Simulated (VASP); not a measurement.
Crystal: C.

```
CELL_PARAMETERS angstrom
0.00000 1.48125 1.48125
1.48125 0.00000 1.48125
1.48125 1.48125 0.00000
ATOMIC_POSITIONS crystal
C 0.00000 0.00000 0.00000
```

| Quantity | Value |
| --- | --- |
| Program | VASP 6.6.1 |
| Task | relaxation of cell and atoms |
| Functional | PBE |
| Potentials or basis | VASP PAW PBE potentials, release 64 (C) |
| Cutoff | 600 eV |
| k mesh | 25 × 25 × 25 |
| Occupations | fermi-dirac, width 0.05 eV |
| Spin | no spin polarisation |

At the start: pressure 22.2 GPa; volume 6.50 Å³/atom.

Where does the relaxation end?

Over 3 steps the energy falls by 52.6 meV/atom and the volume is 7.33 Å³/atom (+12.7 %); space group Fm-3m (No. 225, to 0.1 Å) before and after.

Step by step:
```
step  energy change (eV)  largest force (eV/Å)  pressure (GPa)  volume (Å³)
   1              0.0000                0.0000           22.25         6.50
   2             -0.0524                0.0000           -1.18         7.39
   3             -0.0526                0.0000            0.09         7.33
```

Final structure:
```
CELL_PARAMETERS angstrom
0.00000 1.54152 1.54152
1.54152 0.00000 1.54152
1.54152 1.54152 0.00000
ATOMIC_POSITIONS crystal
C 0.00000 0.00000 0.00000
```

Run time: the PBE cell relaxation behind this needed 29 s (wall time) on one MPI rank of Intel Xeon 8481C. Launch command: `mpirun -np 1 vasp_std > vasp.out`. The host was shared with other jobs, which can slow a run.
